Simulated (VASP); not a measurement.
# YHf2Ir (P1) in VASP: a series of runs, part 2 of 2

VASP 6.6.1.

### Step 4. Single point, PBE

INCAR

```
SYSTEM = YHf2Ir
  PREC = Accurate
  ENCUT = 520
  EDIFF = 1E-6
  ISMEAR = -1
  SIGMA = 0.1
  LREAL = .FALSE.
  LASPH = .TRUE.
  NELM = 100
  ALGO = Normal
  ISIF = 2
  LWAVE = .FALSE.
  LCHARG = .TRUE.
  GGA = PE
  LELF = .TRUE.
  LVHAR = .TRUE.
  NBANDS = 50
```

KPOINTS

```
Automatic mesh
0
G
  4 3 2
  0 0 0
```

POSCAR

```
YHf2Ir
1.0
    4.2933400000      0.0000000000      0.0000000000
    2.1466700000     -5.2224730000      0.0000000000
    0.0000000000      0.0000000000     -6.8801530000
Hf Ir Y
4 2 2
Direct
    0.3616501909      0.2813617227      0.9492075249
    0.6404553641      0.7194311967      0.4490972802
    0.6415308823      0.7167341985      0.0452084423
    0.3513829724      0.2870214935      0.5499748334
    0.8033391305      0.4129689134      0.7524155349
    0.2034580238      0.5840024448      0.2537478454
    0.0696260865      0.8588705006      0.7483683866
    0.9256765952      0.1385460490      0.2513792935
```

Potentials or basis: VASP PAW PBE potentials, release 64 (Hf_pv, Ir, Y_sv).

The run is started by

```sh
> cat potpaw_PBE.64/Hf_pv/POTCAR potpaw_PBE.64/Ir/POTCAR potpaw_PBE.64/Y_sv/POTCAR > POTCAR
> mpirun -np 1 vasp_std > vasp.out
```

OUTCAR:

```text
SYSTEM = YHf2Ir
   PREC = Accurate
   ENCUT = 520
   EDIFF = 1E-6
   ISMEAR = -1
   LREAL = .FALSE.
   LASPH = .TRUE.
   NELM = 100
   ISIF = 2
   GGA = PE

 ion  position               nearest neighbor table
   1  0.362  0.281  0.949-   5 2.60   6 2.62   5 2.66   4 2.75   3 3.02   8 3.06   8 3.10   3 3.19
                             3 3.20   7 3.32   7 3.37   7 3.38
   2  0.640  0.719  0.449-   6 2.61   5 2.63   6 2.65   3 2.78   4 3.04   7 3.06   7 3.07   4 3.18
                             4 3.21   8 3.32   8 3.34   8 3.37
   3  0.642  0.717  0.045-   5 2.56   6 2.66   6 2.69   2 2.78   1 3.02   7 3.05   7 3.06   1 3.19
                             1 3.20   8 3.34   8 3.37   8 3.40
   4  0.351  0.287  0.550-   6 2.56   5 2.59   5 2.69   1 2.75   2 3.04   8 3.07   8 3.07   2 3.18
                             2 3.21   7 3.28   7 3.38   7 3.40
   5  0.803  0.413  0.752-   3 2.56   4 2.59   1 2.60   2 2.63   1 2.66   4 2.69   7 2.89   7 3.14
                             7 3.20   8 3.72   8 3.73
   6  0.203  0.584  0.254-   4 2.56   2 2.61   1 2.62   2 2.65   3 2.66   3 2.69   8 2.90   8 3.16
                             8 3.17   7 3.69   7 3.76
   7  0.070  0.859  0.748-   5 2.89   3 3.05   3 3.06   2 3.06   2 3.07   5 3.14   5 3.20   4 3.28
                             1 3.32   1 3.37   4 3.38   1 3.38   4 3.40   6 3.69   8 3.72   8 3.76
   8  0.926  0.139  0.251-   6 2.90   1 3.06   4 3.07   4 3.07   1 3.10   6 3.16   6 3.17   2 3.32
                             3 3.34   2 3.34   2 3.37   3 3.37   3 3.40   7 3.72   5 3.72   5 3.73

  LATTYP: Found a base centered orthorhombic cell.
 ALAT       =     4.2933400000
 B/A-ratio  =     2.4328252596
 C/A-ratio  =     1.6025176203

  Lattice vectors:

 A1 = (   2.1466700000,   5.2224730000,   0.0000000000)
 A2 = (   2.1466700000,  -5.2224730000,   0.0000000000)
 A3 = (   0.0000000000,   0.0000000000,  -6.8801530000)

Analysis of symmetry for initial positions (statically):
=====================================================================
 Subroutine PRICEL returns:
 Original cell was already a primitive cell.

 Routine SETGRP: Setting up the symmetry group for a
 base centered orthorhombic supercell.

 Subroutine GETGRP returns: Found  1 space group operations
[... 168 lines left out ...]
   IVDW    =     0    specifies the selected vdW correction
   LEPSILON=     F    determine dielectric tensor
   LRPA    =     F    only Hartree local field effects (RPA)
 non-spin polarized calculation
  energy-cutoff  :      520.00
  volume of cell :      154.27
 maximum number of plane-waves:      4179
   NGX = 15   NGY = 21   NGZ = 25

 number of electron      79.9999999 magnetization

 Free energy of the ion-electron system (eV)
  ---------------------------------------------------
  ext. energy  EPLUGINS =         0.00000000
  ---------------------------------------------------
  free energy    TOTEN  =       -72.61976522 eV

  energy without entropy =      -72.33488248  energy(sigma->0) =      -72.47732385

 E-fermi :   6.2322     XC(G=0): -11.8801

 val. band max:        6.2091568964   @ k =   0.2500   0.0000   0.0000
 cond. band min:       6.2393516293   @ k =   0.5000   0.0000   0.5000
 fundamental gap:      0.0301947329
 Fermi energy:         6.2321693420

 k-point     1 :       0.0000    0.0000    0.0000
  band No.  band energies     occupation
      1     -35.6347      2.00000
      2     -35.6053      2.00000
      3     -24.5385      2.00000
      4     -24.4839      2.00000
      5     -24.2307      2.00000
      6     -24.1318      2.00000
[... 731 lines left out ...]
     49       8.8392      0.00000
     50       8.8509      0.00000

------------------------ aborting loop because EDIFF is reached ----------------------------------------

  FORCE on cell =-STRESS in cart. coord.  units (eV):
  Direction    XX          YY          ZZ          XY          YZ          ZX
  --------------------------------------------------------------------------------------
  -------------------------------------------------------------------------------------
  Total       22.6305456     23.1325312     24.0779415      0.4068682      0.0862219      0.1223030
  in kB      235.0368860    240.2504205    250.0692863      4.2256619      0.8954852      1.2702179
  external PRESSURE =     241.7855309 kB  Pullay stress =       0.0000000 kB

 VOLUME and BASIS-vectors are now :
 -----------------------------------------------------------------------------
  energy-cutoff  :      520.00
  volume of cell :      154.27
      direct lattice vectors                 reciprocal lattice vectors
     4.293340000  0.000000000  0.000000000     0.232918893  0.095740083  0.000000000
     2.146670000 -5.222473000  0.000000000     0.000000000 -0.191480167  0.000000000
     0.000000000  0.000000000 -6.880153000     0.000000000  0.000000000 -0.145345605

 POSITION                                       TOTAL-FORCE (eV/Angst)
 -----------------------------------------------------------------------------------
      2.15668     -1.46940     -6.53069         0.050340      0.472735     -1.233265
      4.29407     -3.75721     -3.08986        -0.174243     -0.386814     -0.999857
      4.29290     -3.74312     -0.31104        -0.075030     -0.395736      0.416384
      2.12475     -1.49896     -3.78391         0.408935      0.734937      0.876117
      4.33552     -2.15672     -5.17673        -0.629098      0.414279      0.302185
      2.12718     -3.04994     -1.74582         0.219413     -0.635079      0.511221
      2.14264     -4.48543     -5.14889         0.030180     -0.619792      0.035710
      4.27166     -0.72355     -1.72953         0.169503      0.415471      0.091505
 -----------------------------------------------------------------------------------
    total drift:                                0.000205      0.000014      0.000052

  FREE ENERGIE OF THE ION-ELECTRON SYSTEM (eV)
  ---------------------------------------------------
  free  energy   TOTEN  =       -72.6197652246 eV

  energy  without entropy=      -72.3348824755  energy(sigma->0) =      -72.47732385
```

stdout:

```text
POSCAR found type information on POSCAR HfIrY
 POSCAR found :  3 types and       8 ions
 scaLAPACK will be used
 LDA part: xc-table for (Slater+PW92), standard interpolation
 -----------------------------------------------------------------------------
|                                                                             |
|           W    W    AA    RRRRR   N    N  II  N    N   GGGG   !!!           |
|           W    W   A  A   R    R  NN   N  II  NN   N  G    G  !!!           |
|           W    W  A    A  R    R  N N  N  II  N N  N  G       !!!           |
|           W WW W  AAAAAA  RRRRR   N  N N  II  N  N N  G  GGG   !            |
|           WW  WW  A    A  R   R   N   NN  II  N   NN  G    G                |
|           W    W  A    A  R    R  N    N  II  N    N   GGGG   !!!           |
|                                                                             |
|     Your reciprocal lattice and k-lattice belong to different lattice       |
|     classes:                                                                |
|                                                                             |
|        The reciprocal lattice is base centered orthorhombic,                |
|        whereas your k-lattice is simple monoclinic.                         |
|                                                                             |
|     Results are often still useful ...                                      |
|                                                                             |
 -----------------------------------------------------------------------------

 POSCAR, INCAR and KPOINTS ok, starting setup
 FFT: planning ... GRIDC
 FFT: planning ... GRID_SOFT
 FFT: planning ... GRID
 WAVECAR not read
 entering main loop
```

It took 4.2 min on 1 thread of AMD EPYC, shared host; peak memory 0.28 GiB.

Results:

```yaml
Free_energy: -72.6198 eV
Pressure: 24.2 GPa
Largest_force: 1.322 eV/Å
Band_gap_on_the_k_mesh: zero (bands 40 and 41 overlap by 0.39 eV)
```

Forces on the atoms (eV/Å):
```
Hf   0.050  0.473 -1.233
Hf  -0.174 -0.387 -1.000
Hf  -0.075 -0.396  0.416
Hf   0.409  0.735  0.876
Ir  -0.629  0.414  0.302
Ir   0.219 -0.635  0.511
Y    0.030 -0.620  0.036
Y    0.170  0.415  0.092
```

Stress tensor (GPa, compression positive):
```
23.50  0.42  0.13
 0.42 24.03  0.09
 0.13  0.09 25.01
```

Caveat: the k points lie up to 0.46 Å⁻¹ apart; spin-orbit coupling is left out, which moves the levels of the heavy elements; forces of over 1 eV/Å act on the atoms, so gaps and moduli don't describe the material at rest.

### Step 5. Overview

| cell | gap on the mesh (eV) | pressure (GPa) | largest force (eV/Å) |
| --- | --- | --- | --- |
| as given, atomic positions A | none | 25.5 | 1.92 |
| as given, atomic positions B | none | 24.9 | 1.68 |
| as given, atomic positions C | none | 24.2 | 1.32 |

Alike in all rows: task single point; level PBE; potentials or basis VASP PAW PBE potentials, release 64 (Hf_pv, Ir, Y_sv); no spin polarisation; k mesh 4 × 3 × 2; cutoff (eV) 520; smearing fermi-dirac 0.1 eV.

Caveats: all runs use coarse meshes; spin-orbit coupling is left out, which moves the levels of the heavy elements; forces of over 1 eV/Å act on the atoms, so gaps and moduli don't describe the material at rest.

Absolute energies hang on the potentials; compare differences alone.
